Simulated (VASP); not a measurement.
# SnO (P1) in VASP: a series of runs

SnO is run at these levels: LDA; tasks: single point.

All numbers are computed with VASP 6.6.1; they aren't measurements. Logs are shortened: lines on timing, memory, paths and dates and some standing lists are left out, and cuts for length are marked.

**1. The cell of the first run**

The typed cell holds 4 atoms: a = 3.355 Å, b = 5.674 Å, c = 4.222 Å, α = 90.00°, β = 90.00°, γ = 90.00°.

**2. Single point, LDA**

The input, INCAR:

```
  PREC = Accurate
  ENCUT = 1340
  EDIFF = 1E-6
  ISMEAR = 0
  SIGMA = 0.01
  LREAL = False
  LASPH = True
  NELM = 120
  ALGO = Normal
  ISIF = 2
  LWAVE = False
  LCHARG = False
  GGA = CA
  NBANDS = 28
  GGA_COMPAT = False
```

The input, KPOINTS:

```
regular mesh
0
Gamma
  4 3 3
```

The input, POSCAR:

```
SnO
1.0
    3.3550050000      0.0000000000      0.0000000000
    0.0000000000      5.6741040000      0.0000000000
    0.0000000000      0.0000000000      4.2219700000
Sn O
2 2
Direct
   -0.0047640247      0.2039704148      0.4917066832
    0.4983034062      0.7523184807     -0.0112292261
   -0.0034718725      0.8814304274      0.7343160968
    0.4959305106      0.0721438404      0.2383351674
```

Potentials or basis: VASP PAW LDA potentials, release 64 (Sn_d, O_h).

Started as:

```sh
$ cat potpaw_LDA.64/Sn_d/POTCAR potpaw_LDA.64/O_h/POTCAR > POTCAR
$ mpirun -np 1 vasp_std > vasp.out
```

OUTCAR:

```text
PREC = Accurate
   ENCUT = 1340
   EDIFF = 1E-6
   ISMEAR = 0
   LREAL = False
   LASPH = True
   NELM = 120
   ISIF = 2
   GGA = CA

 ion  position               nearest neighbor table
   1  0.995  0.204  0.492-   3 2.10   4 2.12   4 2.13   2 3.71   2 3.72   2 3.72   2 3.73
   2  0.498  0.752  0.989-   4 2.10   3 2.12   3 2.13   1 3.71   1 3.72   1 3.72   1 3.73
   3  0.997  0.881  0.734-   1 2.10   2 2.12   2 2.13
   4  0.496  0.072  0.238-   2 2.10   1 2.12   1 2.13

  LATTYP: Found a simple orthorhombic cell.
 ALAT       =     3.3550050000
 B/A-ratio  =     1.2584094510
 C/A-ratio  =     1.6912356315

  Lattice vectors:

 A1 = (  -3.3550050000,   0.0000000000,   0.0000000000)
 A2 = (   0.0000000000,   0.0000000000,   4.2219700000)
 A3 = (   0.0000000000,   5.6741040000,   0.0000000000)

Analysis of symmetry for initial positions (statically):
=====================================================================
 Subroutine PRICEL returns:
 Original cell was already a primitive cell.

 Routine SETGRP: Setting up the symmetry group for a
 simple orthorhombic supercell.

 Subroutine GETGRP returns: Found  1 space group operations
 (whereof  1 operations were pure point group operations)
 out of a pool of  8 trial point group operations.

The static configuration has the point symmetry C_1 .

Analysis of symmetry for dynamics (positions and initial velocities):
=====================================================================
 Subroutine PRICEL returns:
 Original cell was already a primitive cell.

 Routine SETGRP: Setting up the symmetry group for a
 simple orthorhombic supercell.

 Subroutine GETGRP returns: Found  1 space group operations
 (whereof  1 operations were pure point group operations)
 out of a pool of  8 trial point group operations.

The dynamic configuration has the point symmetry C_1 .

 Subroutine INISYM returns: Found  1 space group operations
 (whereof  1 operations are pure point group operations),
 and found     1 'primitive' translations

----------------------------------------------------------------------------------------

                                     Primitive cell

  volume of cell :      80.3722

  direct lattice vectors                    reciprocal lattice vectors
     3.355005000  0.000000000  0.000000000     0.298062149  0.000000000  0.000000000
     0.000000000  5.674104000  0.000000000     0.000000000  0.176239279  0.000000000
     0.000000000  0.000000000  4.221970000     0.000000000  0.000000000  0.236856254

  length of vectors
     3.355005000  5.674104000  4.221970000     0.298062149  0.176239279  0.236856254

  position of ions in fractional coordinates (direct lattice)
     0.995235975  0.203970415  0.491706683
     0.498303406  0.752318481  0.988770774
     0.996528127  0.881430427  0.734316097
     0.495930511  0.072143840  0.238335167

  ion indices of the primitive-cell ions
   primitive index   ion index
                 1           1
                 2           2
                 3           3
                 4           4

----------------------------------------------------------------------------------------

 KPOINTS: regular mesh

Automatic generation of k-mesh.
 Grid dimensions read from file:
 generate k-points for:    4    3    3

 Generating k-lattice:

  Cartesian coordinates                     Fractional coordinates (reciprocal lattice)
     0.074515537  0.000000000  0.000000000     0.250000000  0.000000000  0.000000000
     0.000000000  0.058746426  0.000000000     0.000000000  0.333333333  0.000000000
     0.000000000  0.000000000  0.078952085     0.000000000  0.000000000  0.333333333

  Length of vectors
     0.074515537  0.058746426  0.078952085

  Shift w.r.t. Gamma in fractional coordinates (k-lattice)
     0.000000000  0.000000000  0.000000000

 Subroutine IBZKPT returns following result:
 ===========================================

 Found     19 irreducible k-points:

 Following reciprocal coordinates:
            Coordinates               Weight
  0.000000  0.000000  0.000000      1.000000
  0.250000  0.000000  0.000000      2.000000
  0.500000  0.000000  0.000000      1.000000
  0.000000  0.333333  0.000000      2.000000
  0.250000  0.333333  0.000000      2.000000
  0.250000 -0.333333  0.000000      2.000000
[... 11 lines left out ...]
  0.500000  0.333333  0.333333      2.000000
  0.500000 -0.333333  0.333333      2.000000
   k-points           NKPTS =     19   k-points in BZ     NKDIM =     19   number of bands    NBANDS=     28
   number of dos      NEDOS =    301   number of ions     NIONS =      4
   total plane-waves  NPLWV = 140000
   dimension x,y,z NGX =    40 NGY =   70 NGZ =   50
   dimension x,y,z NGXF=    80 NGYF=  140 NGZF=  100
   ions per type =               2   2
   NGX,Y,Z   is equivalent  to a cutoff of  19.82, 20.51, 19.69 a.u.
   NGXF,Y,Z  is equivalent  to a cutoff of  39.64, 41.02, 39.38 a.u.
 SYSTEM =  unknown system
   PREC   = accura    normal or accurate (medium, high low for compatibility)
   ISTART =      0    job   : 0-new  1-cont  2-samecut
   ICHARG =      2    charge: 1-file 2-atom 10-const
   ISPIN  =      1    spin polarized calculation?
   LNONCOLLINEAR =      F non collinear calculations
   LSORBIT =      F    spin-orbit coupling
   LASPH  =      T    aspherical Exc in radial PAW
   ENCUT  = 1340.0 eV  98.49 Ry    9.92 a.u.  10.01 16.94 12.60*2*pi/ulx,y,z
   NELM   =    120;   NELMIN=  2; NELMDL= -5     # of ELM steps
   EDIFF  = 0.1E-05   stopping-criterion for ELM
   LREAL  =      F    real-space projection
   EDIFFG = 0.1E-04   stopping-criterion for IOM
   NSW    =      0    number of steps for IOM
   IBRION =     -1    ionic relax: 0-MD 1-quasi-New 2-CG
   NFREE  =      0    steps in history (QN), initial steepest desc. (CG)
   ISIF   =      2    stress and relaxation
   ISYM   =      2    0-nonsym 1-usesym 2-fastsym
   POTIM  = 0.5000    time-step for ionic-motion
   TEBEG  =    0.0;   TEEND  =   0.0 temperature during run
   PSTRESS=    0.0 pullay stress
   NELECT =      40.0000    total number of electrons
   NUPDOWN=      -1.0000    fix difference up-down
   EMIN   =  10.00;   EMAX   =-10.00  energy-range for DOS
   EFERMI =   0.00;   METHOD = LEGACY
   ISMEAR =     0;   SIGMA  =   0.01  broadening in eV -4-tet -1-fermi 0-gaus
   EFERMI_NEDOS =   21; number of points for ismear=-14 and -15
   IALGO  =     38    algorithm
   IMIX   =      4    mixing-type and parameters
     AMIX     =   0.40;   BMIX     =  1.00
     AMIX_MAG =   1.60;   BMIX_MAG =  1.00
  volume/ion in A,a.u.               =      20.09       135.59
  Fermi-wavevector in a.u.,A,eV,Ry     =   1.297357  2.451650 22.900458  1.683136
  Thomas-Fermi vector in A             =   2.428755
   LORBIT       =      0    0 simple, 1 ext, 2 COOP (PROOUT), +10 PAW based schemes
   GGA     = CA    functional components
   LHFCALC =     F    Hartree Fock is set to
   AEXX    =    0.0000 exact exchange contribution
   IVDW    =     0    specifies the selected vdW correction
   LEPSILON=     F    determine dielectric tensor
   LRPA    =     F    only Hartree local field effects (RPA)
 non-spin polarized calculation
 Gauss-broadening in eV      SIGMA  =   0.01
  energy-cutoff  :     1340.00
  volume of cell :       80.37
 maximum number of plane-waves:      8988
   NGX = 21   NGY = 33   NGZ = 25

 number of electron      40.0000001 magnetization

 Free energy of the ion-electron system (eV)
  ---------------------------------------------------
  ext. energy  EPLUGINS =         0.00000000
  ---------------------------------------------------
  free energy    TOTEN  =       -25.24735852 eV

  energy without entropy =      -25.24735852  energy(sigma->0) =      -25.24735852

 E-fermi :   5.0161     XC(G=0):  -9.9216

 val. band max:        4.9657546917   @ k =   0.0000   0.0000   0.0000
 cond. band min:       6.5343824110   @ k =   0.5000   0.3333   0.3333
 fundamental gap:      1.5686277192
 Fermi energy:         5.0161447276

 k-point     1 :       0.0000    0.0000    0.0000
  band No.  band energies     occupation
      1     -16.4391      2.00000
      2     -16.0261      2.00000
      3     -15.9244      2.00000
      4     -15.9062      2.00000
      5     -15.8775      2.00000
      6     -15.8450      2.00000
[... 20 lines left out ...]
     27      13.0499      0.00000
     28      13.5925      0.00000

 k-point     2 :       0.2500    0.0000    0.0000
  band No.  band energies     occupation
      1     -16.4252      2.00000
      2     -16.1528      2.00000
      3     -15.9169      2.00000
      4     -15.8960      2.00000
      5     -15.8821      2.00000
      6     -15.8371      2.00000
[... 20 lines left out ...]
     27      12.9863      0.00000
     28      14.0102      0.00000

 k-point     3 :       0.5000    0.0000    0.0000
  band No.  band energies     occupation
      1     -16.3874      2.00000
      2     -16.3793      2.00000
      3     -15.8836      2.00000
      4     -15.8820      2.00000
      5     -15.8437      2.00000
      6     -15.8417      2.00000
[... 20 lines left out ...]
     27      13.8553      0.00000
     28      13.8809      0.00000

 k-point     4 :       0.0000    0.3333    0.0000
  band No.  band energies     occupation
      1     -16.4344      2.00000
      2     -16.0288      2.00000
      3     -15.9198      2.00000
      4     -15.9044      2.00000
      5     -15.8786      2.00000
      6     -15.8509      2.00000
[... 423 lines left out ...]
     27      14.4665      0.00000
     28      15.0915      0.00000

 k-point    18 :       0.5000    0.3333    0.3333
  band No.  band energies     occupation
      1     -16.4016      2.00000
      2     -16.3985      2.00000
      3     -15.9038      2.00000
      4     -15.9020      2.00000
      5     -15.8270      2.00000
      6     -15.8197      2.00000
[... 20 lines left out ...]
     27      13.8336      0.00000
     28      14.6100      0.00000

 k-point    19 :       0.5000   -0.3333    0.3333
  band No.  band energies     occupation
      1     -16.4058      2.00000
      2     -16.3942      2.00000
      3     -15.9054      2.00000
      4     -15.9001      2.00000
      5     -15.8268      2.00000
      6     -15.8231      2.00000
[... 20 lines left out ...]
     27      13.7484      0.00000
     28      14.6167      0.00000

------------------------ aborting loop because EDIFF is reached ----------------------------------------

  FORCE on cell =-STRESS in cart. coord.  units (eV):
  Direction    XX          YY          ZZ          XY          YZ          ZX
  --------------------------------------------------------------------------------------
  -------------------------------------------------------------------------------------
  Total       -1.4363005     -0.4289042     -0.5914524      0.0597595     -0.1124825     -0.0219453
  in kB      -28.6319080     -8.5499826    -11.7902973      1.1912741     -2.2422805     -0.4374690
  external PRESSURE =     -16.3240626 kB  Pullay stress =       0.0000000 kB

 VOLUME and BASIS-vectors are now :
 -----------------------------------------------------------------------------
  energy-cutoff  :     1340.00
  volume of cell :       80.37
      direct lattice vectors                 reciprocal lattice vectors
     3.355005000  0.000000000  0.000000000     0.298062149  0.000000000  0.000000000
     0.000000000  5.674104000  0.000000000     0.000000000  0.176239279  0.000000000
     0.000000000  0.000000000  4.221970000     0.000000000  0.000000000  0.236856254

 POSITION                                       TOTAL-FORCE (eV/Angst)
 -----------------------------------------------------------------------------------
      3.33902      1.15735      2.07597         0.019475      0.122264     -0.015027
      1.67181      4.26873      4.17456        -0.044433     -0.197011      0.065812
      3.34336      5.00133      3.10026         0.029663      0.058379      0.000929
      1.66385      0.40935      1.00624        -0.004705      0.016368     -0.051714
 -----------------------------------------------------------------------------------
    total drift:                               -0.000443     -0.000198      0.000009

  FREE ENERGIE OF THE ION-ELECTRON SYSTEM (eV)
  ---------------------------------------------------
  free  energy   TOTEN  =       -25.2473585169 eV

  energy  without entropy=      -25.2473585169  energy(sigma->0) =      -25.24735852
```

Run time: 3.1 min. Hardware: 1 thread of AMD EPYC 7R13 (Zen 3), shared host; peak memory 0.34 GiB.

What came out:

```yaml
Free_energy: -25.2474 eV
Pressure: -1.6 GPa
Largest_force: 0.212 eV/Å
Band_gap_on_the_k_mesh: 1.57 eV (least direct gap 2.25 eV)
```

Forces in eV/Å, atoms in the order of the input:
```
Sn   0.019  0.122 -0.015
Sn  -0.044 -0.197  0.066
O    0.030  0.058  0.001
O   -0.005  0.016 -0.052
```

Caveat: the k points lie up to 0.50 Å⁻¹ apart; spin-orbit coupling is left out, which moves the levels of the heavy elements. A k mesh can miss the band edges.

**3. Single point, LDA**

The input, INCAR:

```
SYSTEM = SnO
ALGO = Normal
EDIFF = 1E-6
ENCUT = 1340
GGA_COMPAT = .FALSE.
ISIF = 2
ISMEAR = 0
LASPH = .TRUE.
LCHARG = .FALSE.
LREAL = .FALSE.
LWAVE = .FALSE.
NBANDS = 28
NELM = 120
PREC = Accurate
SIGMA = 0.01
```

The input, KPOINTS:

```
k-points
0
G
  4 3 3
  0 0 0
```

The input, POSCAR:

```
SnO
1.0
    3.3550050000      0.0000000000      0.0000000000
    0.0000000000      5.6741040000      0.0000000000
    0.0000000000      0.0000000000      4.2219700000
Sn O
2 2
Direct
   -0.0002435958      0.1998865570      0.5045042719
    0.4959029613      0.7547430979      0.0131854764
   -0.0168798116      0.8613497017      0.7303672715
    0.5072181167      0.0938843674      0.2050745507
```

Potentials or basis: VASP PAW LDA potentials, release 64 (Sn_d, O_h).

Started as:

```sh
$ cat potpaw_LDA.64/Sn_d/POTCAR potpaw_LDA.64/O_h/POTCAR > POTCAR
$ mpirun -np 1 vasp_std > vasp.out
```

Wall time 76 s (1 thread of AMD EPYC 9R45 (Zen 5), shared host); peak memory 0.34 GiB.

The run converged. Its results:

| Quantity | Value |
| --- | --- |
| Free energy | -25.1603 eV |
| Pressure | -3.7 GPa |
| Largest force | 0.646 eV/Å |
| Band gap on the k mesh | 1.81 eV (least direct gap 2.28 eV) |

Forces in eV/Å, atoms in the order of the input:
```
Sn   0.031 -0.137 -0.224
Sn  -0.178 -0.214 -0.202
O    0.351  0.365 -0.187
O   -0.204 -0.013  0.612
```

Stress tensor (GPa, compression positive):
```
-5.21 -0.19 -0.33
-0.19 -1.73  0.97
-0.33  0.97 -4.02
```

Levels at points of the mesh, in eV from the valence-band top:
```csv
k point,band 18,band 19,band 20,band 21,band 22,band 23
"(0.00, 0.00, 0.00)",-2.63,-2.12,0.00,2.90,3.23,5.91
"(0.50, 0.00, 0.00)",-2.56,-1.02,-0.92,2.32,2.62,5.51
```

Caveat: the k points lie up to 0.50 Å⁻¹ apart; spin-orbit coupling is left out, which moves the levels of the heavy elements. A k mesh can miss the band edges.

**4. Single point, LDA**

The input, INCAR:

```
SYSTEM = SnO
PREC = Accurate ; ENCUT = 1340
EDIFF = 1E-6 ; ISMEAR = 0
SIGMA = 0.01 ; LREAL = .False.
LASPH = .True. ; NELM = 120
ALGO = Normal ; ISIF = 2
LWAVE = .False. ; LCHARG = .False.
GGA = CA ; NBANDS = 28
GGA_COMPAT = .False.
```

The input, KPOINTS:

```
Automatic mesh
0
Gamma
  4 3 3
  0 0 0
```

The input, POSCAR:

```
SnO
1.0
    3.3550050000      0.0000000000      0.0000000000
    0.0000000000      5.6741040000      0.0000000000
    0.0000000000      0.0000000000      4.2219700000
Sn O
2 2
Direct
    0.0029984574      0.1987284741      0.4991211015
    0.4908780286      0.7534550015      0.0016577523
   -0.0026013167      0.8704627956      0.7267961398
    0.4947225689      0.0872172882      0.2255558553
```

Started as:

```sh
$ cat potpaw_LDA.64/Sn_d/POTCAR potpaw_LDA.64/O_h/POTCAR > POTCAR
$ mpirun -np 1 vasp_std > vasp.out
```

It took 1.9 min on 1 thread of Intel Xeon Platinum 8259CL at 2.50GHz (Skylake/Cascade Lake), shared host; peak memory 0.37 GiB.

The run converged. Its results:

| Item | Value |
| --- | --- |
| Free energy | -25.2211 eV |
| Pressure | -2.3 GPa |
| Largest force | 0.423 eV/Å |
| Band gap on the k mesh | 1.72 eV (least direct gap 2.28 eV) |

Forces in eV/Å, atoms in the order of the input:
```
Sn  -0.179  0.382  0.026
Sn   0.130 -0.083 -0.079
O   -0.105  0.025  0.092
O    0.155 -0.323 -0.039
```

Stress tensor (GPa, compression positive):
```
-3.74 -0.44 -0.10
-0.44 -0.78  0.05
-0.10  0.05 -2.25
```

Levels at points of the mesh, in eV from the valence-band top:
| k point | band 16 | band 17 | band 18 | band 19 | band 20 | band 21 | band 22 | band 23 | band 24 | band 25 |
| --- | --- | --- | --- | --- | --- | --- | --- | --- | --- | --- |
| (0.00, 0.00, 0.00) | -4.15 | -3.77 | -2.91 | -2.26 | 0.00 | 2.58 | 3.07 | 5.81 | 5.91 | 7.88 |
| (0.50, 0.00, 0.00) | -4.70 | -2.84 | -2.83 | -1.22 | -1.10 | 2.46 | 2.58 | 5.56 | 5.68 | 6.43 |

Caveat: the k points lie up to 0.50 Å⁻¹ apart; spin-orbit coupling is left out, which moves the levels of the heavy elements.

**5. Overview**

```tsv
cell	gap on the mesh (eV)	pressure (GPa)	largest force (eV/Å)
as given, atomic positions A	1.57	-1.6	0.21
as given, atomic positions B	1.81	-3.7	0.65
as given, atomic positions C	1.72	-2.3	0.42
```

Alike in all rows: task single point; level LDA; potentials or basis VASP PAW LDA potentials, release 64 (Sn_d, O_h); no spin polarisation; k mesh 4 × 3 × 3; cutoff (eV) 1340; smearing gaussian 0.01 eV.

Caveats: all runs use coarse meshes; spin-orbit coupling is left out, which moves the levels of the heavy elements.

Total energies depend on the potentials used, so only differences within one code and one set of settings carry meaning.
